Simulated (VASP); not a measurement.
A run of VASP 6.6.1 is set up as follows.

File INCAR:

```
SYSTEM = B16HN15
ALGO = Normal
EDIFF = 1E-6
ENCUT = 520
GGA = PE
GGA_COMPAT = .False.
ISIF = 2
ISMEAR = 0
ISPIN = 2
LASPH = .True.
LCHARG = .False.
LORBIT = 11
LREAL = Auto
LWAVE = .False.
MAGMOM = 0 0 0 0 0.01 0.01 0 0 0.03 0.22 0.01 0 0 0.01 0.01 0 0 0.01 0 0.01 0 0.01 0 0 0.01 0.01 0.01 0 0 0.01 0 0.01
NBANDS = 88
NELECT = 125.0
NELM = 200
NUPDOWN = 1.0
PREC = Accurate
SIGMA = 0.01
```

Contents of KPOINTS:

```
Automatic mesh
0
Gamma
  1 1 1
  0.25 0.25 0.25
```

The input POSCAR:

```
B16HN15
1.0
   -3.6241103800      3.6241103800     -3.6241103800
    3.6241103800      3.6241103800      3.6241103800
    3.6241103800     -3.6241103800     -3.6241103800
B N H
16 15 1
Direct
    0.0051606836      0.0046716886      0.0057182144
   -0.0026099781      0.2514905263      0.7495487849
   -0.0022274218      0.5009732397      0.5020217724
    0.0055444491      0.7555719092      0.2536296500
    0.2515134391      0.0045847301      0.7497644695
    0.3048763426      0.3011849871      0.5458839188
    0.2488612953      0.4977325900      0.2510875499
    0.2426026509      0.7470015376     -0.0030003834
    0.5014655418     -0.0244620294      0.4901041482
    0.5014639465      0.2514741283      0.2315493319
    0.5014671524      0.5056385731      0.0079355547
    0.5014659025      0.7608455454      0.7540782185
    0.7603246734      0.0058655281      0.2558642142
    0.7514195831      0.2545395218     -0.0002823128
    0.6980648352      0.4977847743      0.7424846247
    0.7540754998      0.7503407061      0.5036956542
    0.0185293066      0.0097164185      0.2589138885
    0.0005976714      0.2511618470      0.0014002918
   -0.0156027663      0.4926464869      0.7418451118
    0.0023378665      0.7520290410      0.5022698130
    0.2487516988     -0.0005783414     -0.0043071250
    0.2528450975      0.2586773307      0.7597005837
    0.2521869909      0.5117717644      0.5072100790
    0.2450261456      0.7373861850      0.2442354145
    0.5014670803      0.0053162408      0.7509991155
    0.5014675597      0.5038929631      0.2527665469
    0.5014653692      0.7552931272      0.0031475792
    0.7579086112     -0.0061760017      0.5006770023
    0.7541788467      0.2521357048      0.2484055974
    0.7500934231      0.5073043773      0.0083276704
    0.7507509736      0.7610561090      0.7564941245
    0.5014577042      0.1408617015      0.4429450302
```

Potentials or basis: VASP PAW PBE potentials, release 64 (B, N, H).

Command:

```console
$ cat potpaw_PBE.64/B/POTCAR potpaw_PBE.64/N/POTCAR potpaw_PBE.64/H/POTCAR > POTCAR
$ mpirun -np 1 vasp_std > vasp.out
```

**Question.** Estimate the largest force.

**Answer.** 0.027 eV/Å.

Forces in eV/Å, atoms in the order of the input:
```
B   -0.005  0.000  0.008
B   -0.003 -0.003 -0.007
B   -0.005  0.008  0.001
B   -0.004 -0.008 -0.003
B   -0.001  0.003  0.003
B   -0.018  0.004 -0.009
B   -0.001 -0.004 -0.005
B   -0.003 -0.004  0.000
B    0.016  0.004  0.004
B    0.009 -0.011 -0.011
B   -0.004  0.005  0.006
B   -0.005 -0.006 -0.007
B   -0.004  0.002 -0.005
B   -0.001  0.003  0.004
B   -0.019 -0.010  0.004
B   -0.001 -0.005 -0.004
N    0.010  0.019 -0.015
N    0.000 -0.001  0.004
N    0.011 -0.014  0.019
N    0.001  0.004 -0.001
N    0.000  0.000  0.000
N    0.002 -0.008  0.002
N    0.001 -0.003  0.009
N    0.002  0.004  0.003
N    0.001  0.008  0.009
N    0.006 -0.008 -0.008
N    0.001  0.001  0.001
N    0.003  0.004  0.005
N    0.000  0.000  0.000
N    0.001  0.002 -0.008
N    0.002  0.009 -0.003
H    0.005  0.004  0.003
```

Caveat: the k points lie up to 1.23 Å⁻¹ apart, too coarse for converged energies, forces and pressures; the cell carries a net charge on a neutralising background, which shifts energy and pressure; the total moment is fixed, so each spin has its own Fermi level and the state may be an excited one.

Timing: the PBE single point behind this (32 atoms in its input) took 3 min of wall time on one MPI rank of Intel Xeon (Emerald Rapids). The host was shared, so the time is rough.
